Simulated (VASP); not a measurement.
# LaB6 (Pm-3m) in VASP: relaxation of the atoms with r2SCAN

Aim: the relaxation of the atoms of LaB6 with r2SCAN.

All numbers are computed with VASP 6.6.1; they aren't measurements. Logs are shortened: lines on timing, memory, paths and dates and some standing lists are left out, and cuts for length are marked.

### Step 1. The cell of the first run

Symmetry: Pm-3m, No. 221, cubic system. Conventional cell: a = 4.207 Å, b = 4.207 Å, c = 4.207 Å, α = 90.00°, β = 90.00°, γ = 90.00°. Within 4.3 Å of La (site symmetry m-3m) lie 24 B at 3.09 Å and 6 La at 4.21 Å. Within 2.2 Å of B (site symmetry 4mm) lie 5 B at 1.69 to 1.78 Å.

### Step 2. Relaxation of the atoms, r2SCAN (10.64 Å³/atom)

Contents of POSCAR:

```
LaB6
1.0
    4.2069865061      0.0000000000      0.0000000000
    0.0000000000      4.2069865061      0.0000000000
    0.0000000000      0.0000000000      4.2069865061
La B
1 6
Direct
    0.0000000000      0.0000000000      0.0000000000
    0.2003444758      0.5000000000      0.5000000000
    0.7996555242      0.5000000000      0.5000000000
    0.5000000000      0.5000000000      0.2003444758
    0.5000000000      0.5000000000      0.7996555242
    0.5000000000      0.2003444758      0.5000000000
    0.5000000000      0.7996555242      0.5000000000
```

Contents of INCAR.step1:

```
PREC = Accurate
ENCUT = 520
ISMEAR = 0
SIGMA = 0.05
LREAL = False
LASPH = True
NELM = 80
GGA = PE
ALGO = Normal
EDIFF = 1E-4
LWAVE = True
LCHARG = False
```

Contents of INCAR.step2:

```
PREC = Accurate
ENCUT = 520
EDIFF = 1E-6
ISMEAR = 0
SIGMA = 0.05
LREAL = False
LASPH = True
NELM = 80
ALGO = Normal
ISIF = 2
LWAVE = False
LCHARG = False
METAGGA = R2SCAN
LMIXTAU = True
IBRION = 2
NSW = 60
EDIFFG = -0.01
ISTART = 1
```

Contents of KPOINTS:

```
regular mesh
0
Gamma
  8 8 8
```

Potentials or basis: VASP PAW PBE potentials, release 64 (La, B).

Launch:

```sh
$ cat potpaw_PBE.64/La/POTCAR potpaw_PBE.64/B/POTCAR > POTCAR
$ cp INCAR.step1 INCAR
$ mpirun -np 1 vasp_std > vasp.out
$ cp INCAR.step2 INCAR
$ mpirun -np 1 vasp_std > vasp.out
```

OUTCAR:

```text
PREC = Accurate
   ENCUT = 520
   EDIFF = 1E-6
   ISMEAR = 0
   LREAL = False
   LASPH = True
   NELM = 80
   ISIF = 2
   METAGGA = R2SCAN
   IBRION = 2
   NSW = 60
   EDIFFG = -0.01
   ISTART = 1

 ion  position               nearest neighbor table
   1  0.000  0.000  0.000-
   2  0.200  0.500  0.500-   3 1.69   4 1.78   5 1.78   6 1.78   7 1.78
   3  0.800  0.500  0.500-   2 1.69   4 1.78   5 1.78   6 1.78   7 1.78
   4  0.500  0.500  0.200-   5 1.69   3 1.78   2 1.78   6 1.78   7 1.78
   5  0.500  0.500  0.800-   4 1.69   3 1.78   2 1.78   6 1.78   7 1.78
   6  0.500  0.200  0.500-   7 1.69   3 1.78   4 1.78   5 1.78   2 1.78
   7  0.500  0.800  0.500-   6 1.69   3 1.78   4 1.78   5 1.78   2 1.78

  LATTYP: Found a simple cubic cell.
 ALAT       =     4.2069865061

  Lattice vectors:

 A1 = (   4.2069865061,   0.0000000000,   0.0000000000)
 A2 = (   0.0000000000,   4.2069865061,   0.0000000000)
 A3 = (   0.0000000000,   0.0000000000,   4.2069865061)

Analysis of symmetry for initial positions (statically):
=====================================================================
 Subroutine PRICEL returns:
 Original cell was already a primitive cell.

 Routine SETGRP: Setting up the symmetry group for a
 simple cubic supercell.

 Subroutine GETGRP returns: Found 48 space group operations
 (whereof 48 operations were pure point group operations)
 out of a pool of 48 trial point group operations.

The static configuration has the point symmetry O_h .

Analysis of symmetry for dynamics (positions and initial velocities):
=====================================================================
 Subroutine PRICEL returns:
 Original cell was already a primitive cell.

 Routine SETGRP: Setting up the symmetry group for a
 simple cubic supercell.

 Subroutine GETGRP returns: Found 48 space group operations
 (whereof 48 operations were pure point group operations)
 out of a pool of 48 trial point group operations.

The dynamic configuration has the point symmetry O_h .

 Subroutine INISYM returns: Found 48 space group operations
 (whereof 48 operations are pure point group operations),
 and found     1 'primitive' translations

----------------------------------------------------------------------------------------

                                     Primitive cell

  volume of cell :      74.4583

  direct lattice vectors                    reciprocal lattice vectors
     4.206986506  0.000000000  0.000000000     0.237699835  0.000000000  0.000000000
     0.000000000  4.206986506  0.000000000     0.000000000  0.237699835  0.000000000
     0.000000000  0.000000000  4.206986506     0.000000000  0.000000000  0.237699835

  length of vectors
     4.206986506  4.206986506  4.206986506     0.237699835  0.237699835  0.237699835

  position of ions in fractional coordinates (direct lattice)
     0.000000000  0.000000000  0.000000000
     0.200344476  0.500000000  0.500000000
     0.799655524  0.500000000  0.500000000
     0.500000000  0.500000000  0.200344476
     0.500000000  0.500000000  0.799655524
     0.500000000  0.200344476  0.500000000
     0.500000000  0.799655524  0.500000000

  ion indices of the primitive-cell ions
   primitive index   ion index
                 1           1
                 2           2
                 3           3
                 4           4
                 5           5
                 6           6
                 7           7

----------------------------------------------------------------------------------------

 KPOINTS: regular mesh

Automatic generation of k-mesh.
 Grid dimensions read from file:
 generate k-points for:    8    8    8

 Generating k-lattice:

  Cartesian coordinates                     Fractional coordinates (reciprocal lattice)
     0.029712479  0.000000000  0.000000000     0.125000000  0.000000000  0.000000000
     0.000000000  0.029712479  0.000000000     0.000000000  0.125000000  0.000000000
     0.000000000  0.000000000  0.029712479     0.000000000  0.000000000  0.125000000

  Length of vectors
     0.029712479  0.029712479  0.029712479

  Shift w.r.t. Gamma in fractional coordinates (k-lattice)
     0.000000000  0.000000000  0.000000000

 Subroutine IBZKPT returns following result:
 ===========================================

 Found     35 irreducible k-points:

 Following reciprocal coordinates:
            Coordinates               Weight
  0.000000  0.000000  0.000000      1.000000
  0.125000  0.000000  0.000000      6.000000
  0.250000  0.000000  0.000000      6.000000
  0.375000  0.000000  0.000000      6.000000
  0.500000  0.000000  0.000000      3.000000
  0.125000  0.125000  0.000000     12.000000
[... 16 lines left out ...]
  0.375000  0.375000  0.125000     24.000000
  0.500000  0.375000  0.125000     24.000000
 [... further k-points ...]
   k-points           NKPTS =     35   k-points in BZ     NKDIM =     35   number of bands    NBANDS=     18
   number of dos      NEDOS =    301   number of ions     NIONS =      7
   total plane-waves  NPLWV =  32768
   dimension x,y,z NGX =    32 NGY =   32 NGZ =   32
   dimension x,y,z NGXF=    64 NGYF=   64 NGZF=   64
   ions per type =               1   6
   NGX,Y,Z   is equivalent  to a cutoff of  12.65, 12.65, 12.65 a.u.
   NGXF,Y,Z  is equivalent  to a cutoff of  25.29, 25.29, 25.29 a.u.
 SYSTEM =  unknown system
   PREC   = accura    normal or accurate (medium, high low for compatibility)
   ISTART =      1    job   : 0-new  1-cont  2-samecut
   ICHARG =      0    charge: 1-file 2-atom 10-const
   ISPIN  =      1    spin polarized calculation?
   LNONCOLLINEAR =      F non collinear calculations
   LSORBIT =      F    spin-orbit coupling
   LASPH  =      T    aspherical Exc in radial PAW
   ENCUT  =  520.0 eV  38.22 Ry    6.18 a.u.   7.82  7.82  7.82*2*pi/ulx,y,z
   NELM   =     80;   NELMIN=  2; NELMDL=  0     # of ELM steps
   EDIFF  = 0.1E-05   stopping-criterion for ELM
   LREAL  =      F    real-space projection
   EDIFFG = -.1E-01   stopping-criterion for IOM
   NSW    =     60    number of steps for IOM
   IBRION =      2    ionic relax: 0-MD 1-quasi-New 2-CG
   NFREE  =      1    steps in history (QN), initial steepest desc. (CG)
   ISIF   =      2    stress and relaxation
   ISYM   =      2    0-nonsym 1-usesym 2-fastsym
   POTIM  = 0.5000    time-step for ionic-motion
   TEBEG  =    0.0;   TEEND  =   0.0 temperature during run
   PSTRESS=    0.0 pullay stress
   NELECT =      29.0000    total number of electrons
   NUPDOWN=      -1.0000    fix difference up-down
   EMIN   =  10.00;   EMAX   =-10.00  energy-range for DOS
   EFERMI =   0.00;   METHOD = LEGACY
   ISMEAR =     0;   SIGMA  =   0.05  broadening in eV -4-tet -1-fermi 0-gaus
   EFERMI_NEDOS =   21; number of points for ismear=-14 and -15
   IALGO  =     38    algorithm
   IMIX   =      4    mixing-type and parameters
     AMIX     =   0.40;   BMIX     =  1.00
     AMIX_MAG =   1.60;   BMIX_MAG =  1.00
  volume/ion in A,a.u.               =      10.64        71.78
  Fermi-wavevector in a.u.,A,eV,Ry     =   1.195555  2.259272 19.447525  1.429353
  Thomas-Fermi vector in A             =   2.331518
   LORBIT       =      0    0 simple, 1 ext, 2 COOP (PROOUT), +10 PAW based schemes
   METAGGA = R2SCAN    functional components
   LHFCALC =     F    Hartree Fock is set to
   AEXX    =    0.0000 exact exchange contribution
   IVDW    =     0    specifies the selected vdW correction
   LEPSILON=     F    determine dielectric tensor
   LRPA    =     F    only Hartree local field effects (RPA)
 conjugate gradient relaxation of ions
 non-spin polarized calculation
 Gauss-broadening in eV      SIGMA  =   0.05
  energy-cutoff  :      520.00
  volume of cell :       74.46
 maximum number of plane-waves:      2021
 NGX is ok and might be reduce to    32

--------------------------------------- Ionic step        1  -------------------------------------------

 number of electron      29.0000001 magnetization

 Free energy of the ion-electron system (eV)
  ---------------------------------------------------
  ext. energy  EPLUGINS =         0.00000000
  ---------------------------------------------------
  free energy    TOTEN  =       -78.16232364 eV

  energy without entropy =      -78.16130429  energy(sigma->0) =      -78.16181397

------------------------ aborting loop because EDIFF is reached ----------------------------------------

  FORCE on cell =-STRESS in cart. coord.  units (eV):
  Direction    XX          YY          ZZ          XY          YZ          ZX
  --------------------------------------------------------------------------------------
  -------------------------------------------------------------------------------------
  Total       -3.0873177     -3.0873177     -3.0873177      0.0000000      0.0000000     -0.0000000
  in kB      -66.4321872    -66.4321872    -66.4321872      0.0000000      0.0000000     -0.0000000
  external PRESSURE =     -66.4321872 kB  Pullay stress =       0.0000000 kB
[... 67 lines left out ...]
  energy  without entropy=      -78.1610027226  energy(sigma->0) =      -78.16150666

--------------------------------------- Ionic step        3  -------------------------------------------

 number of electron      29.0000001 magnetization

 Free energy of the ion-electron system (eV)
  ---------------------------------------------------
  ext. energy  EPLUGINS =         0.00000000
  ---------------------------------------------------
  free energy    TOTEN  =       -78.16247392 eV

  energy without entropy =      -78.16145925  energy(sigma->0) =      -78.16196659

 E-fermi :   8.3927     XC(G=0): -11.7580

 val. band max:        8.2617938418   @ k =   0.3750   0.2500   0.1250
 cond. band min:       8.3969650031   @ k =   0.2500   0.2500   0.0000
 fundamental gap:      0.1351711613
 Fermi energy:         8.3926792568

 k-point     1 :       0.0000    0.0000    0.0000
  band No.  band energies     occupation
      1     -26.1318      2.00000
      2      -9.4048      2.00000
      3      -9.4048      2.00000
      4      -9.4048      2.00000
      5      -7.9600      2.00000
      6       0.1707      2.00000
[... 10 lines left out ...]
     17       8.6662      0.00000
     18       9.9519      0.00000
[... 466 lines left out ...]
      2      -9.8013      2.00000
      3      -9.6946      2.00000
      4      -9.3445      2.00000
      5      -7.2920      2.00000
      6      -1.9204      2.00000
[... 10 lines left out ...]
     17      10.3682      0.00000
     18      10.3865      0.00000

 [... further k-points ...]

------------------------ aborting loop because EDIFF is reached ----------------------------------------

  FORCE on cell =-STRESS in cart. coord.  units (eV):
  Direction    XX          YY          ZZ          XY          YZ          ZX
  --------------------------------------------------------------------------------------
  -------------------------------------------------------------------------------------
  Total       -3.0663529     -3.0663529     -3.0663529      0.0000000      0.0000000      0.0000000
  in kB      -65.9810712    -65.9810712    -65.9810712      0.0000000      0.0000000      0.0000000
  external PRESSURE =     -65.9810712 kB  Pullay stress =       0.0000000 kB
[... 22 lines left out ...]
  FREE ENERGIE OF THE ION-ELECTRON SYSTEM (eV)
  ---------------------------------------------------
  free  energy   TOTEN  =       -78.1624739241 eV

  energy  without entropy=      -78.1614592485  energy(sigma->0) =      -78.16196659

 reached required accuracy - stopping structural energy minimisation
```

It took 5 min on 1 thread of Oxide Virtual Turin-like, shared host; peak memory 0.19 GiB.

Results:

```yaml
Free_energy: -78.1625 eV
Energy_gained_by_relaxing: 0.0 meV/atom
Ionic_steps: 3
Pressure_after_relaxing: -6.6 GPa
Band_gap_on_the_k_mesh: zero (an odd number of electrons rules out a gap without spin polarisation)
```

The path:
| step | energy change (eV) | largest force (eV/Å) | pressure (GPa) |
| --- | --- | --- | --- |
| 1 | 0.0000 | 0.0535 | -6.64 |
| 2 | 0.0003 | 0.0938 | -6.51 |
| 3 | -0.0002 | 0.0002 | -6.60 |

Final structure:
```
La B
1.0
     4.20699    0.00000    0.00000
     0.00000    4.20699    0.00000
     0.00000    0.00000    4.20699
La B
1 6
Cartesian
  0.0000 0.0000 0.0000
  0.8438 2.1035 2.1035
  3.3632 2.1035 2.1035
  2.1035 2.1035 0.8438
  2.1035 2.1035 3.3632
  2.1035 0.8438 2.1035
  2.1035 3.3632 2.1035
```

Levels at points of the mesh, in eV from the Fermi level:
```csv
k point,band 11,band 12,band 13,band 14,band 15,band 16,band 17,band 18
"(0.00, 0.00, 0.00)",-7.40,-1.97,-1.97,-1.97,0.27,0.27,0.27,1.56
"(0.50, 0.00, 0.00)",-3.66,-3.66,-3.35,-2.42,-1.58,1.56,1.56,1.57
"(0.50, 0.50, 0.00)",-4.59,-4.59,-3.03,-3.03,1.11,1.11,2.03,2.06
"(0.50, 0.50, 0.50)",-5.02,-2.53,-2.53,-2.53,1.54,1.85,1.85,1.87
```

Caveat: the PAW data sets were made with another functional, which shifts forces and pressure a little; spin-orbit coupling is left out, which moves the levels of the heavy elements; an odd number of electrons without spin polarisation forces a metal; a magnetic or distorted state may lie lower.

The gap in the log of VASP goes by the Fermi energy; the results here count the filled bands.